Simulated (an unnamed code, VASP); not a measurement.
## One calculation of GaP, two programs

```
Ga P
1.0
     0.00000    3.05914    2.16281
     3.05914    0.00000    2.16281
     3.05914    3.05914    0.00000
Ga P
1 1
Direct
  0.00000 0.00000 0.00000
  0.75000 0.75000 0.75000
```

Alike in both runs: task single point; functional r2SCAN; k mesh 10 × 10 × 10; occupations gaussian, width 0.05 eV; no spin polarisation.

|  | VASP | unnamed code |
| --- | --- | --- |
| version | VASP 6.6.1 | unnamed code |
| potentials or method | VASP PAW PBE potentials, release 64 (Ga_d, P) | scalar-relativistic, plane waves, PAW |
| plane-wave cutoff (eV) | 520 | 500 |
| valence electrons in the cell | 18 | 18 |

```csv
,VASP,unnamed code,unnamed code less VASP
gap on the k mesh at the Fermi level (eV),none,none,-
pressure (GPa),-3.0,-3.0,+0.04
"traceless stress, the component that is largest in VASP (GPa)",9.39,9.37,-0.016
```

VASP's potentials were made for PBE, not for r2SCAN. A gap of «none» marks a metal or a gap that the smearing closes.
